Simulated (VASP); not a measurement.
A run of VASP 6.6.1:

INCAR

```
  ALGO = Normal
  DIPOL = 0.5 0.5 0.292
  EDIFF = 1E-6
  ENCUT = 410
  GGA = PE
  GGA_COMPAT = F
  IDIPOL = 3
  ISIF = 2
  ISMEAR = 0
  IVDW = 12
  LASPH = T
  LCHARG = T
  LDIPOL = T
  LELF = T
  LREAL = F
  LVACPOTAV = T
  LVHAR = T
  LWAVE = F
  NBANDS = 21
  NELM = 120
  NELMDL = -8
  PREC = Accurate
  SIGMA = 0.03
```

The input KPOINTS:

```
k-points
0
Gamma
  12 12 1
```

File POSCAR:

```
Ge
1.0
    4.0211921470      0.0000000000      0.0000000000
   -2.0105960735      3.4824545528      0.0000000000
    0.0000000000      0.0000000000     25.1599999975
Ge
2
Direct
    0.3333333333      0.6666666667      0.2781234816
    0.6666666667      0.3333333333      0.3053423372
```

Potentials or basis: VASP PAW PBE potentials, release 64 (Ge_d).

Command:

```console
$ cat potpaw_PBE.64/Ge_d/POTCAR > POTCAR
$ mpirun -np 1 vasp_std > vasp.out
```

Hardware: 1 thread of Intel Xeon 8481C, on a shared host.

Task: Estimate the wall time of this run.

Result: Wall time 2.8 min on 1 thread of Intel Xeon 8481C, with other jobs on the host, peak memory 0.38 GiB. Counts: scf iterations 24, k points 19.
